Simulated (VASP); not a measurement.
# Nb3B (Im-3m) in VASP: notebook

Runs on Nb3B. Level: PBE. Tasks: single point, relaxation of cell and atoms.

Program: VASP 6.6.1. These are calculated values, not measurements. Logs are shortened: lines on timing, memory, paths and dates and some standing lists are left out, and cuts for length are marked.

### Step 1. The cell of the first run

It takes space group Im-3m (No. 229, cubic). Conventional cell: a = 5.115 Å, b = 5.115 Å, c = 5.115 Å, α = 90.00°, β = 90.00°, γ = 90.00°. Within 3.4 Å of Nb (site symmetry 4/mmm) lie 4 Nb at 2.56 Å and 2 B at 2.56 Å. Within 3.4 Å of B (site symmetry m-3m) lie 6 Nb at 2.56 Å.

The cell was generated, and may not be a known phase.

### Step 2. Single point, PBE

Contents of INCAR:

```
SYSTEM = Nb3B
ALGO = Normal
EDIFF = 1E-6
ENCUT = 500
GGA = PE
GGA_COMPAT = .False.
ISIF = 2
ISMEAR = 0
LASPH = .True.
LCHARG = .True.
LELF = .True.
LREAL = .False.
LVHAR = .True.
LWAVE = .False.
NBANDS = 29
NELM = 120
PREC = Accurate
SIGMA = 0.1
```

Contents of KPOINTS:

```
k-points
0
Gamma
  6 6 6
  0 0 0
```

Contents of POSCAR:

```
Nb3B
1.0
   -2.5573024436      2.5573024436      2.5573024436
    2.5573024436     -2.5573024436      2.5573024436
    2.5573024436      2.5573024436     -2.5573024436
Nb B
3 1
Direct
    0.0000000000      0.5000000000      0.5000000000
    0.5000000000      0.0000000000      0.5000000000
    0.5000000000      0.5000000000      0.0000000000
    0.0000000000      0.0000000000      0.0000000000
```

Potentials or basis: VASP PAW PBE potentials, release 64 (Nb_sv, B).

Launch:

```bash
$ cat potpaw_PBE.64/Nb_sv/POTCAR potpaw_PBE.64/B/POTCAR > POTCAR
$ mpirun -np 1 vasp_std > vasp.out
```

OUTCAR:

```text
SYSTEM = Nb3B
   EDIFF = 1E-6
   ENCUT = 500
   GGA = PE
   ISIF = 2
   ISMEAR = 0
   LASPH = .True.
   LREAL = .False.
   NELM = 120
   PREC = Accurate

 ion  position               nearest neighbor table
   1  0.000  0.500  0.500-   2 2.56   3 2.56   4 2.56   4 2.56   3 2.56   2 2.56
   2  0.500  0.000  0.500-   1 2.56   3 2.56   4 2.56   3 2.56   4 2.56   1 2.56
   3  0.500  0.500  0.000-   1 2.56   2 2.56   4 2.56   2 2.56   1 2.56   4 2.56
   4  0.000  0.000  0.000-   1 2.56   2 2.56   3 2.56   1 2.56   2 2.56   3 2.56

  LATTYP: Found a body centered cubic cell.
 ALAT       =     5.1146048872

  Lattice vectors:

 A1 = (  -2.5573024436,   2.5573024436,   2.5573024436)
 A2 = (   2.5573024436,  -2.5573024436,   2.5573024436)
 A3 = (   2.5573024436,   2.5573024436,  -2.5573024436)

Analysis of symmetry for initial positions (statically):
=====================================================================
 Subroutine PRICEL returns:
 Original cell was already a primitive cell.

 Routine SETGRP: Setting up the symmetry group for a
 body centered cubic supercell.

 Subroutine GETGRP returns: Found 48 space group operations
 (whereof 48 operations were pure point group operations)
 out of a pool of 48 trial point group operations.

The static configuration has the point symmetry O_h .

Analysis of symmetry for dynamics (positions and initial velocities):
=====================================================================
 Subroutine PRICEL returns:
 Original cell was already a primitive cell.

 Routine SETGRP: Setting up the symmetry group for a
 body centered cubic supercell.

 Subroutine GETGRP returns: Found 48 space group operations
 (whereof 48 operations were pure point group operations)
 out of a pool of 48 trial point group operations.

The dynamic configuration has the point symmetry O_h .

 Subroutine INISYM returns: Found 48 space group operations
 (whereof 48 operations are pure point group operations),
 and found     1 'primitive' translations

----------------------------------------------------------------------------------------

                                     Primitive cell

  volume of cell :      66.8969

  direct lattice vectors                    reciprocal lattice vectors
    -2.557302444  2.557302444  2.557302444     0.000000000  0.195518524  0.195518524
     2.557302444 -2.557302444  2.557302444     0.195518524  0.000000000  0.195518524
     2.557302444  2.557302444 -2.557302444     0.195518524  0.195518524  0.000000000

  length of vectors
     4.429377763  4.429377763  4.429377763     0.276504949  0.276504949  0.276504949

  position of ions in fractional coordinates (direct lattice)
     0.000000000  0.500000000  0.500000000
     0.500000000  0.000000000  0.500000000
     0.500000000  0.500000000  0.000000000
     0.000000000  0.000000000  0.000000000

  ion indices of the primitive-cell ions
   primitive index   ion index
                 1           1
                 2           2
                 3           3
                 4           4

----------------------------------------------------------------------------------------

 KPOINTS: k-points

Automatic generation of k-mesh.
 Grid dimensions read from file:
 generate k-points for:    6    6    6

 Generating k-lattice:

  Cartesian coordinates                     Fractional coordinates (reciprocal lattice)
     0.000000000  0.032586421  0.032586421     0.166666667  0.000000000  0.000000000
     0.032586421  0.000000000  0.032586421     0.000000000  0.166666667  0.000000000
     0.032586421  0.032586421  0.000000000     0.000000000  0.000000000  0.166666667

  Length of vectors
     0.046084158  0.046084158  0.046084158

  Shift w.r.t. Gamma in fractional coordinates (k-lattice)
     0.000000000  0.000000000  0.000000000

 Subroutine IBZKPT returns following result:
 ===========================================

 Found     16 irreducible k-points:

 Following reciprocal coordinates:
            Coordinates               Weight
  0.000000  0.000000  0.000000      1.000000
  0.166667  0.000000  0.000000     12.000000
  0.333333  0.000000  0.000000     12.000000
  0.500000  0.000000  0.000000      6.000000
  0.166667  0.166667  0.000000     24.000000
  0.333333  0.166667  0.000000     48.000000
[... 8 lines left out ...]
  0.500000  0.500000  0.333333     12.000000
  0.500000  0.500000  0.500000      1.000000
   k-points           NKPTS =     16   k-points in BZ     NKDIM =     16   number of bands    NBANDS=     29
   number of dos      NEDOS =    301   number of ions     NIONS =      4
   total plane-waves  NPLWV =  32768
   dimension x,y,z NGX =    32 NGY =   32 NGZ =   32
   dimension x,y,z NGXF=    64 NGYF=   64 NGZF=   64
   ions per type =               3   1
   NGX,Y,Z   is equivalent  to a cutoff of  12.01, 12.01, 12.01 a.u.
   NGXF,Y,Z  is equivalent  to a cutoff of  24.02, 24.02, 24.02 a.u.
 SYSTEM =  Nb3B
   PREC   = accura    normal or accurate (medium, high low for compatibility)
   ISTART =      0    job   : 0-new  1-cont  2-samecut
   ICHARG =      2    charge: 1-file 2-atom 10-const
   ISPIN  =      1    spin polarized calculation?
   LNONCOLLINEAR =      F non collinear calculations
   LSORBIT =      F    spin-orbit coupling
   LASPH  =      T    aspherical Exc in radial PAW
   ENCUT  =  500.0 eV  36.75 Ry    6.06 a.u.   8.08  8.08  8.08*2*pi/ulx,y,z
   NELM   =    120;   NELMIN=  2; NELMDL= -5     # of ELM steps
   EDIFF  = 0.1E-05   stopping-criterion for ELM
   LREAL  =      F    real-space projection
   EDIFFG = 0.1E-04   stopping-criterion for IOM
   NSW    =      0    number of steps for IOM
   IBRION =     -1    ionic relax: 0-MD 1-quasi-New 2-CG
   NFREE  =      0    steps in history (QN), initial steepest desc. (CG)
   ISIF   =      2    stress and relaxation
   ISYM   =      2    0-nonsym 1-usesym 2-fastsym
   POTIM  = 0.5000    time-step for ionic-motion
   TEBEG  =    0.0;   TEEND  =   0.0 temperature during run
   PSTRESS=    0.0 pullay stress
   NELECT =      42.0000    total number of electrons
   NUPDOWN=      -1.0000    fix difference up-down
   EMIN   =  10.00;   EMAX   =-10.00  energy-range for DOS
   EFERMI =   0.00;   METHOD = LEGACY
   ISMEAR =     0;   SIGMA  =   0.10  broadening in eV -4-tet -1-fermi 0-gaus
   EFERMI_NEDOS =   21; number of points for ismear=-14 and -15
   IALGO  =     38    algorithm
   IMIX   =      4    mixing-type and parameters
     AMIX     =   0.40;   BMIX     =  1.00
     AMIX_MAG =   1.60;   BMIX_MAG =  1.00
  volume/ion in A,a.u.               =      16.72       112.86
  Fermi-wavevector in a.u.,A,eV,Ry     =   1.401810  2.649037 26.736420  1.965071
  Thomas-Fermi vector in A             =   2.524634
   LORBIT       =      0    0 simple, 1 ext, 2 COOP (PROOUT), +10 PAW based schemes
   GGA     = PE    functional components
   LHFCALC =     F    Hartree Fock is set to
   AEXX    =    0.0000 exact exchange contribution
   IVDW    =     0    specifies the selected vdW correction
   LEPSILON=     F    determine dielectric tensor
   LRPA    =     F    only Hartree local field effects (RPA)
 non-spin polarized calculation
 Gauss-broadening in eV      SIGMA  =   0.10
  energy-cutoff  :      500.00
  volume of cell :       66.90
 maximum number of plane-waves:      1721
   NGX = 17   NGY = 17   NGZ = 17

 number of electron      41.9999996 magnetization

 Free energy of the ion-electron system (eV)
  ---------------------------------------------------
  ext. energy  EPLUGINS =         0.00000000
  ---------------------------------------------------
  free energy    TOTEN  =       -33.34143142 eV

  energy without entropy =      -33.32410983  energy(sigma->0) =      -33.33277063

 E-fermi :   9.8842     XC(G=0): -11.8954

 val. band max:        9.8547977690   @ k =   0.1667   0.0000   0.0000
 cond. band min:       9.8894904027   @ k =  -0.3333   0.3333   0.1667
 fundamental gap:      0.0346926337
 Fermi energy:         9.8841918280

 k-point     1 :       0.0000    0.0000    0.0000
  band No.  band energies     occupation
      1     -45.1799      2.00000
      2     -44.6540      2.00000
      3     -44.6540      2.00000
      4     -22.0962      2.00000
      5     -22.0962      2.00000
      6     -22.0962      2.00000
[... 21 lines left out ...]
     28      14.5403      0.00000
     29      14.5403      0.00000

 k-point     2 :       0.1667    0.0000    0.0000
  band No.  band energies     occupation
      1     -45.1491      2.00000
      2     -44.6861      2.00000
      3     -44.6559      2.00000
      4     -22.0998      2.00000
      5     -21.9670      2.00000
      6     -21.9599      2.00000
[... 21 lines left out ...]
     28      14.1631      0.00000
     29      14.1985      0.00000

 k-point     3 :       0.3333    0.0000    0.0000
  band No.  band energies     occupation
      1     -45.0690      2.00000
      2     -44.7688      2.00000
      3     -44.6597      2.00000
      4     -22.1070      2.00000
      5     -21.6078      2.00000
      6     -21.5840      2.00000
[... 21 lines left out ...]
     28      13.8016      0.00000
     29      13.9704      0.00000

 k-point     4 :       0.5000    0.0000    0.0000
  band No.  band energies     occupation
      1     -45.0033      2.00000
      2     -44.8358      2.00000
      3     -44.6616      2.00000
      4     -22.1106      2.00000
      5     -21.1915      2.00000
      6     -21.1089      2.00000
[... 21 lines left out ...]
     28      12.8158      0.00000
     29      13.7772      0.00000

 k-point     5 :       0.1667    0.1667    0.0000
  band No.  band energies     occupation
      1     -45.0928      2.00000
      2     -44.7438      2.00000
      3     -44.6593      2.00000
      4     -21.9744      2.00000
      5     -21.9681      2.00000
      6     -21.5876      2.00000
[... 21 lines left out ...]
     28      13.5934      0.00000
     29      13.9386      0.00000
[... 254 lines left out ...]
     28      13.2361      0.00000
     29      14.1166      0.00000

 k-point    14 :      -0.3333    0.3333    0.3333
  band No.  band energies     occupation
      1     -45.0312      2.00000
      2     -44.9121      2.00000
      3     -44.5483      2.00000
      4     -22.1454      2.00000
      5     -22.1454      2.00000
      6     -21.6769      2.00000
[... 21 lines left out ...]
     28      13.6680      0.00000
     29      13.6684      0.00000

 k-point    15 :       0.5000    0.5000    0.3333
  band No.  band energies     occupation
      1     -44.9969      2.00000
      2     -44.9665      2.00000
      3     -44.5262      2.00000
      4     -22.1577      2.00000
      5     -22.0356      2.00000
      6     -22.0291      2.00000
[... 21 lines left out ...]
     28      13.6417      0.00000
     29      13.7782      0.00000

 k-point    16 :       0.5000    0.5000    0.5000
  band No.  band energies     occupation
      1     -44.9948      2.00000
      2     -44.9948      2.00000
      3     -44.4964      2.00000
      4     -22.1727      2.00000
      5     -22.1727      2.00000
      6     -22.1727      2.00000
[... 21 lines left out ...]
     28      14.4425      0.00000
     29      14.4425      0.00000

------------------------ aborting loop because EDIFF is reached ----------------------------------------

  FORCE on cell =-STRESS in cart. coord.  units (eV):
  Direction    XX          YY          ZZ          XY          YZ          ZX
  --------------------------------------------------------------------------------------
  -------------------------------------------------------------------------------------
  Total       -0.0728074     -0.0728074     -0.0728074     -0.0000000      0.0000000      0.0000000
  in kB       -1.7437326     -1.7437326     -1.7437326     -0.0000000      0.0000000      0.0000000
  external PRESSURE =      -1.7437326 kB  Pullay stress =       0.0000000 kB

 VOLUME and BASIS-vectors are now :
 -----------------------------------------------------------------------------
  energy-cutoff  :      500.00
  volume of cell :       66.90
      direct lattice vectors                 reciprocal lattice vectors
    -2.557302444  2.557302444  2.557302444     0.000000000  0.195518524  0.195518524
     2.557302444 -2.557302444  2.557302444     0.195518524  0.000000000  0.195518524
     2.557302444  2.557302444 -2.557302444     0.195518524  0.195518524  0.000000000

 POSITION                                       TOTAL-FORCE (eV/Angst)
 -----------------------------------------------------------------------------------
      2.55730      0.00000      0.00000         0.000000      0.000000     -0.000000
      0.00000      2.55730      0.00000        -0.000000     -0.000000      0.000000
      0.00000      0.00000      2.55730        -0.000000     -0.000000     -0.000000
      0.00000      0.00000      0.00000         0.000000     -0.000000      0.000000
 -----------------------------------------------------------------------------------
    total drift:                               -0.000000     -0.000000      0.000000

  FREE ENERGIE OF THE ION-ELECTRON SYSTEM (eV)
  ---------------------------------------------------
  free  energy   TOTEN  =       -33.3414314249 eV

  energy  without entropy=      -33.3241098333  energy(sigma->0) =      -33.33277063
```

It used 42 s of CPU time on 1 thread of Intel(R) Xeon(R) Processor (Emerald Rapids), with other jobs on the host.

What came out:

```
Free energy            : -33.3414 eV
Pressure               : -0.2 GPa
Band gap on the k mesh : zero (bands 21 and 22 overlap by 1.96 eV)
```

### Step 3. Relaxation of cell and atoms, PBE

This run uses another cell than the first one, of 11.41 Å³/atom.

Contents of INCAR:

```
SYSTEM = Nb3B
ALGO = Normal ; EDIFF = 1E-7
EDIFFG = -0.04 ; ENCUT = 500
GGA = PE ; GGA_COMPAT = .False.
IBRION = 2 ; ISIF = 3
ISMEAR = 0 ; LASPH = .True.
LCHARG = .False. ; LREAL = .False.
LWAVE = .False. ; NELM = 120
NELMIN = 4 ; NSW = 90
PREC = Accurate ; SIGMA = 0.1
```

KPOINTS is that of step 2.

Contents of POSCAR:

```
Nb3B
1.0
   -2.2510463300      2.2510463300      2.2510463300
    2.2510463300     -2.2510463300      2.2510463300
    2.2510463300      2.2510463300     -2.2510463300
Nb B
3 1
Direct
    0.0000000000      0.5000000000      0.5000000000
    0.5000000000      0.0000000000      0.5000000000
    0.5000000000      0.5000000000      0.0000000000
    0.0000000000      0.0000000000      0.0000000000
```

Potentials or basis: VASP PAW PBE potentials, release 64 (Nb_sv, B).

Launch:

```bash
$ cat potpaw_PBE.64/Nb_sv/POTCAR potpaw_PBE.64/B/POTCAR > POTCAR
$ mpirun -np 1 vasp_std > vasp.out
```

Run time: 2.4 min. Hardware: 1 thread of Intel Xeon (Emerald Rapids), shared host; peak memory 0.16 GiB.

It converged, with:

```yaml
Free_energy: -33.2623 eV
Relaxed_volume: 16.62 Å³/atom
Relaxed_cell: a = 4.420 Å, b = 4.420 Å, c = 4.420 Å, α = 109.47°, β = 109.47°, γ = 109.47°
Space_group_after_relaxing_to_0.1_Å: Im-3m (No. 229)
Pressure_after_relaxing: 0.3 GPa
Band_gap_on_the_k_mesh: zero (bands 21 and 22 overlap by 1.96 eV)
```

Final structure:
```
Nb B
1.0
    -2.55187    2.55187    2.55187
     2.55187   -2.55187    2.55187
     2.55187    2.55187   -2.55187
Nb B
3 1
Direct
  0.00000 0.50000 0.50000
  0.50000 0.00000 0.50000
  0.50000 0.50000 0.00000
  0.00000 0.00000 0.00000
```

Levels at points of the mesh, in eV from the Fermi level:
```csv
k point,band 17,band 18,band 19,band 20,band 21,band 22,band 23,band 24,band 25
"(0.00, 0.00, 0.00)",-3.09,-3.09,-2.99,0.36,0.36,0.36,2.83,2.95,2.95
"(0.50, 0.00, 0.00)",-2.62,-1.33,-1.12,-0.45,0.24,0.51,0.61,0.66,0.92
"(0.50, 0.50, 0.50)",-2.45,-2.45,-2.45,-1.54,-1.54,-1.54,1.97,1.97,1.97
```

Caveat: the volume moved by over 15 % at a fixed basis, so the end points are rough.

The gap in the log of VASP goes by the Fermi energy; the results here count the filled bands.